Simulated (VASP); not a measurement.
# YN (Fm-3m) in VASP: elastic constants with PBEsol

Aim: the elastic constants of YN with PBEsol.

Program: VASP 6.6.1. These are calculated values, not measurements. Logs are shortened: lines on timing, memory, paths and dates and some standing lists are left out, and cuts for length are marked.

## 1. The cell of the first run

It takes space group Fm-3m (No. 225, cubic). Conventional cell: a = 4.856 Å, b = 4.856 Å, c = 4.856 Å, α = 90.00°, β = 90.00°, γ = 90.00°. Y (site symmetry m-3m) has 6 N at 2.43 Å within 3.2 Å. Within 3.2 Å of N (site symmetry m-3m) lie 6 Y at 2.43 Å.

## 2. Elastic constants, PBEsol

File INCAR:

```
PREC = Accurate ; ENCUT = 600
EDIFF = 1E-8 ; ISMEAR = -1
SIGMA = 0.1 ; LREAL = False
LASPH = True ; NELM = 120
ALGO = Normal ; ISIF = 3
LWAVE = False ; LCHARG = False
GGA = PS ; IBRION = 6
NFREE = 2 ; POTIM = 0.015
NSW = 1 ; GGA_COMPAT = False
```

File KPOINTS:

```
regular mesh
0
Gamma
  16 16 16
```

File POSCAR:

```
YN
1.0
    0.0000000000      2.4279770533      2.4279770533
    2.4279770533      0.0000000000      2.4279770533
    2.4279770533      2.4279770533      0.0000000000
Y N
1 1
Direct
    0.0000000000      0.0000000000      0.0000000000
    0.5000000000      0.5000000000      0.5000000000
```

Potentials or basis: VASP PAW PBE potentials, release 64 (Y_sv, N).

On the command line:

```console
$ cat potpaw_PBE.64/Y_sv/POTCAR potpaw_PBE.64/N/POTCAR > POTCAR
$ mpirun -np 1 vasp_std > vasp.out
```

OUTCAR:

```text
PREC = Accurate
   ENCUT = 600
   EDIFF = 1E-8
   ISMEAR = -1
   LREAL = False
   LASPH = True
   NELM = 120
   ISIF = 3
   GGA = PS
   IBRION = 6
   NFREE = 2
   POTIM = 0.015
   NSW = 1

 ion  position               nearest neighbor table
   1  0.000  0.000  0.000-   2 2.43   2 2.43   2 2.43   2 2.43   2 2.43   2 2.43
   2  0.500  0.500  0.500-   1 2.43   1 2.43   1 2.43   1 2.43   1 2.43   1 2.43

  LATTYP: Found a face centered cubic cell.
 ALAT       =     4.8559541066

  Lattice vectors:

 A1 = (   0.0000000000,   2.4279770533,   2.4279770533)
 A2 = (   2.4279770533,   0.0000000000,   2.4279770533)
 A3 = (   2.4279770533,   2.4279770533,   0.0000000000)

Analysis of symmetry for initial positions (statically):
=====================================================================
 Subroutine PRICEL returns:
 Original cell was already a primitive cell.

 Routine SETGRP: Setting up the symmetry group for a
 face centered cubic supercell.

 Subroutine GETGRP returns: Found 48 space group operations
 (whereof 48 operations were pure point group operations)
 out of a pool of 48 trial point group operations.

The static configuration has the point symmetry O_h .

Analysis of symmetry for dynamics (positions and initial velocities):
=====================================================================
 Subroutine PRICEL returns:
 Original cell was already a primitive cell.

 Routine SETGRP: Setting up the symmetry group for a
 face centered cubic supercell.

 Subroutine GETGRP returns: Found 48 space group operations
 (whereof 48 operations were pure point group operations)
 out of a pool of 48 trial point group operations.

The dynamic configuration has the point symmetry O_h .

 Subroutine INISYM returns: Found 48 space group operations
 (whereof 48 operations are pure point group operations),
 and found     1 'primitive' translations

----------------------------------------------------------------------------------------

                                     Primitive cell

  volume of cell :      28.6262

  direct lattice vectors                    reciprocal lattice vectors
     0.000000000  2.427977053  2.427977053    -0.205932753  0.205932753  0.205932753
     2.427977053  0.000000000  2.427977053     0.205932753 -0.205932753  0.205932753
     2.427977053  2.427977053  0.000000000     0.205932753  0.205932753 -0.205932753

  length of vectors
     3.433678078  3.433678078  3.433678078     0.356685992  0.356685992  0.356685992

  position of ions in fractional coordinates (direct lattice)
     0.000000000  0.000000000  0.000000000
     0.500000000  0.500000000  0.500000000

  ion indices of the primitive-cell ions
   primitive index   ion index
                 1           1
                 2           2

----------------------------------------------------------------------------------------

 KPOINTS: regular mesh

Automatic generation of k-mesh.
 Grid dimensions read from file:
 generate k-points for:   16   16   16

 Generating k-lattice:

  Cartesian coordinates                     Fractional coordinates (reciprocal lattice)
    -0.012870797  0.012870797  0.012870797     0.062500000  0.000000000  0.000000000
     0.012870797 -0.012870797  0.012870797     0.000000000  0.062500000  0.000000000
     0.012870797  0.012870797 -0.012870797     0.000000000  0.000000000  0.062500000

  Length of vectors
[... 110 lines left out ...]
  -------------------------------------------------------------------------------------
  Total       -0.0428306     -0.0428306     -0.0428306      0.0000000      0.0000000      0.0000000
  in kB       -2.3971800     -2.3971800     -2.3971800      0.0000000      0.0000000      0.0000000
  external PRESSURE =      -2.3971800 kB  Pullay stress =       0.0000000 kB
[... 89 lines left out ...]
  FREE ENERGIE OF THE ION-ELECTRON SYSTEM (eV)
  ---------------------------------------------------
  free  energy   TOTEN  =       -19.1272293820 eV

  energy  without entropy=      -19.1252157806  energy(sigma->0) =      -19.12622258

[... ionic steps 4 to 14 ...]

--------------------------------------- Ionic step       15  -------------------------------------------

 number of electron      16.0000002 magnetization

------------------------ aborting loop because EDIFF is reached ----------------------------------------
[... 67 lines left out ...]
--------------------------------------- Ionic step       17  -------------------------------------------

 number of electron      16.0000001 magnetization

 Free energy of the ion-electron system (eV)
  ---------------------------------------------------
  ext. energy  EPLUGINS =         0.00000000
  ---------------------------------------------------
  free energy    TOTEN  =       -19.13378717 eV

  energy without entropy =      -19.13193427  energy(sigma->0) =      -19.13286072

 E-fermi :   4.2385     XC(G=0): -11.5454

 val. band max:        4.2168136755   @ k =   0.5000   0.5000   0.0000
 cond. band min:       4.2779300236   @ k =   0.0000   0.4375   0.4375
 fundamental gap:      0.0611163481
 Fermi energy:         4.2384840985

 k-point     1 :       0.0000    0.0000    0.0000
  band No.  band energies     occupation
      1     -36.4750      2.00000
      2     -16.1254      2.00000
      3     -16.1253      2.00000
      4     -16.1253      2.00000
      5      -8.7948      2.00000
      6       4.1215      1.52610
      7       4.1215      1.52610
      8       4.1219      1.52494
      9       7.2529      0.00000
     10       7.2552      0.00000
     11       7.2552      0.00000
     12       8.3864      0.00000
[... 331 lines left out ...]
 k-point    24 :      -0.0625    0.0625    0.0000
  band No.  band energies     occupation
      1     -36.4618      2.00000
      2     -16.2587      2.00000
      3     -16.1533      2.00000
      4     -16.1260      2.00000
      5      -8.5995      2.00000
      6       3.4002      1.99954
      7       3.6768      1.99275
      8       3.9298      1.91273
      9       7.2618      0.00000
     10       7.4019      0.00000
     11       7.7221      0.00000
     12       8.8610      0.00000

 [... further k-points ...]

------------------------ aborting loop because EDIFF is reached ----------------------------------------

  FORCE on cell =-STRESS in cart. coord.  units (eV):
  Direction    XX          YY          ZZ          XY          YZ          ZX
  --------------------------------------------------------------------------------------
  -------------------------------------------------------------------------------------
  Total       -0.0351865     -0.0445829     -0.0445829      0.0000000      0.0000000      0.0000000
  in kB       -1.9693501     -2.4952546     -2.4952546      0.0000000      0.0000000      0.0000000
  external PRESSURE =      -2.3199531 kB  Pullay stress =       0.0000000 kB
[... 17 lines left out ...]
  FREE ENERGIE OF THE ION-ELECTRON SYSTEM (eV)
  ---------------------------------------------------
  free  energy   TOTEN  =       -19.1337871657 eV

  energy  without entropy=      -19.1319342686  energy(sigma->0) =      -19.13286072

 INTERNAL STRAIN TENSORS FROM STRAINED CELLS
 ============================================

 INTERNAL STRAIN TENSOR FOR ION    1 for displacements in x,y,z  (eV/Angst):
          X           Y           Z          XY          YZ          ZX
  --------------------------------------------------------------------------------
  x     0.00000     0.00000     0.00000     0.00000     0.00000     0.00000
  y     0.00000     0.00000    -0.00000     0.00000    -0.00000     0.00000
  z     0.00000    -0.00000    -0.00000     0.00000    -0.00000     0.00000

 INTERNAL STRAIN TENSORS FROM DISPLACED ATOMS
 ============================================

 INTERNAL STRAIN TENSOR FOR ION    1 for displacements in x,y,z  (eV/Angst):
          X           Y           Z          XY          YZ          ZX
  --------------------------------------------------------------------------------
  x     0.00000     0.00000     0.00000     0.00000     0.00000     0.00000
  y     0.00000     0.00000     0.00000     0.00000     0.00000     0.00000
  z     0.00000     0.00000     0.00000     0.00000     0.00000     0.00000

 INTERNAL STRAIN TENSOR FOR ION    2 for displacements in x,y,z  (eV/Angst):
          X           Y           Z          XY          YZ          ZX
  --------------------------------------------------------------------------------
  x     0.00000     0.00000     0.00000     0.00000     0.00000     0.00000
  y     0.00000     0.00000     0.00000     0.00000     0.00000     0.00000
  z     0.00000     0.00000     0.00000     0.00000     0.00000     0.00000

 Eigenvectors and eigenvalues of the dynamical matrix
 ----------------------------------------------------

   1 f  =    5.787439 THz    36.363555 2PiTHz  193.048201 cm-1    23.934916 meV
             X         Y         Z           dx          dy          dz
      0.000000  0.000000  0.000000     0.368461    0.000000   -0.000000
      2.427977  2.427977  2.427977    -0.929643    0.000000   -0.000000
[... 21 lines left out ...]
   6 f/i=    0.002461 THz     0.015460 2PiTHz    0.082076 cm-1     0.010176 meV
             X         Y         Z           dx          dy          dz
      0.000000  0.000000  0.000000    -0.892381   -0.185785    0.182694
      2.427977  2.427977  2.427977    -0.353692   -0.073635    0.072410

--------------------------------------------------------------------------------------------------------

 ELASTIC MODULI CONTR FROM IONIC RELAXATION (kBar)
 Direction    XX          YY          ZZ          XY          YZ          ZX
 --------------------------------------------------------------------------------
 XX           0.0000      0.0000      0.0000      0.0000      0.0000      0.0000
 YY           0.0000      0.0000      0.0000      0.0000      0.0000      0.0000
 ZZ           0.0000      0.0000      0.0000      0.0000      0.0000      0.0000
 XY           0.0000      0.0000      0.0000      0.0000      0.0000      0.0000
 YZ           0.0000      0.0000      0.0000      0.0000      0.0000      0.0000
 ZX           0.0000      0.0000      0.0000      0.0000      0.0000      0.0000
 --------------------------------------------------------------------------------

 TOTAL ELASTIC MODULI (kBar)
 Direction    XX          YY          ZZ          XY          YZ          ZX
 --------------------------------------------------------------------------------
 XX        3469.0315    822.4773    822.4773      0.0000     -0.0000     -0.0000
 YY         822.4773   3469.0315    822.4773     -0.0000      0.0000      0.0000
 ZZ         822.4773    822.4773   3469.0315     -0.0000      0.0000      0.0000
 XY           0.0000     -0.0000     -0.0000   1255.6723      0.0000      0.0000
 YZ          -0.0000      0.0000      0.0000      0.0000   1255.6723     -0.0000
 ZX          -0.0000      0.0000      0.0000      0.0000     -0.0000   1255.6723
 --------------------------------------------------------------------------------
```

It took 45 min on 1 thread of Intel Xeon Platinum 8259CL at 2.50GHz (Skylake/Cascade Lake), shared host; peak memory 0.94 GiB.

What came out:

```
Elastic constants C11, C12, C44 : 347, 82, 126 GPa
Voigt bulk modulus              : 170 GPa
Highest phonon frequency at Γ   : 193 cm⁻¹
```

Phonon frequencies in cm⁻¹ (negative: imaginary):
| q point | frequencies |
| --- | --- |
| (0.000, 0.000, 0.000) | 0 0 0 193 193 193 |

Elastic tensor in Voigt notation (GPa, in the Cartesian axes of the cell as first typed):
```
347  82  82   0   0   0
 82 347  82   0   0   0
 82  82 347   0   0   0
  0   0   0 126   0   0
  0   0   0   0 126   0
  0   0   0   0   0 126
```

Clamped-ion elastic tensor (GPa):
```
347  82  82   0   0   0
 82 347  82   0   0   0
 82  82 347   0   0   0
  0   0   0 126   0   0
  0   0   0   0 126   0
  0   0   0   0   0 126
```

Caveat: the PAW data sets were made with another functional, which shifts forces and pressure a little.
